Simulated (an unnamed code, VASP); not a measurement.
## Two plane-wave programs on VSi31

```
V Si
1.0
     5.43383    5.43383   -5.43383
    -5.43383   -5.43383   -5.43383
    -5.43383    5.43383    5.43383
V Si
1 31
Direct
  0.24991 0.50046 0.00065
  0.50012 0.24867 0.00040
  0.74969 0.00041 0.00054
  0.74993 0.50019 0.50022
  0.99827 0.50005 0.25100
  0.24962 0.24818 0.25102
  0.50113 0.00233 0.25172
  0.75162 0.75125 0.25141
  0.99812 0.75063 0.00043
  0.50063 0.50002 0.74842
  0.74741 0.24923 0.74940
  0.99939 0.24972 0.49867
  0.24962 0.00001 0.50050
  0.50115 0.75157 0.50210
  0.99884 0.99753 0.74939
  0.24976 0.75071 0.74881
  0.24963 0.75622 0.00030
  0.50531 0.49992 0.99972
  0.75002 0.24975 0.00023
  0.74909 0.74877 0.49945
  0.00084 0.75068 0.25112
  0.24947 0.49955 0.25611
  0.50046 0.25138 0.25113
  0.74937 0.99966 0.24960
  0.99883 0.00037 0.00012
  0.50040 0.75071 0.75127
  0.75042 0.49998 0.74940
  0.99924 0.50012 0.50083
  0.24973 0.24928 0.50089
  0.49831 0.99959 0.49958
  0.99398 0.24415 0.74494
  0.24971 0.00054 0.74982
```

Alike in both runs: functional PBEsol; k mesh 3 × 3 × 3; occupations gaussian, width 0.02 eV; collinear spin.

The unnamed code relaxed the structure, and its values are those at the end. VASP's run is a single point on that final structure, the one shown.

|  | VASP | unnamed code |
| --- | --- | --- |
| version | VASP 6.6.1 | unnamed code |
| potentials or method | VASP PAW PBE potentials, release 64 (V_sv, Si) | scalar-relativistic, plane waves, PAW |
| plane-wave cutoff (eV) | 520 | 420 |
| valence electrons in the cell | 137 | 137 |

```tsv
	VASP	unnamed code	unnamed code less VASP
gap on the k mesh at the Fermi level (eV)	none	none	-
rms of the force components (eV/Å)	0.006	0.006	-0.0008
net moment per atom (μB)	0.03	0.03	0.000
size of the moment on the site where the two differ most (μB)	1.07	0.96	-0.105
```

VASP's potentials were made for PBE, not for PBEsol. Site moments also hang on the region over which each program counts them. A gap of «none» marks a metal or a gap that the smearing closes.

Cost of the runs:

|  | unnamed code | VASP |
| --- | --- | --- |
| wall time | 5.7 min | not given |
| run on | 4 threads | 4 cores (one MPI rank each) |
| processor | virtual AMD Turin (Zen 5) | Intel Xeon Platinum 8488C (Sapphire Rapids) |
| launch command | `dft run input.yaml --threads 4 --pin off --max-ram 10240MiB --backend cpu --events-out ev --progress --plain --runs-dir out` | `mpirun -np 4 vasp_std > vasp.out` |

Each run was timed once on a shared host, so it is rough. The unnamed code's time covers its whole relaxation, of 4 steps. The unnamed code was a development build.
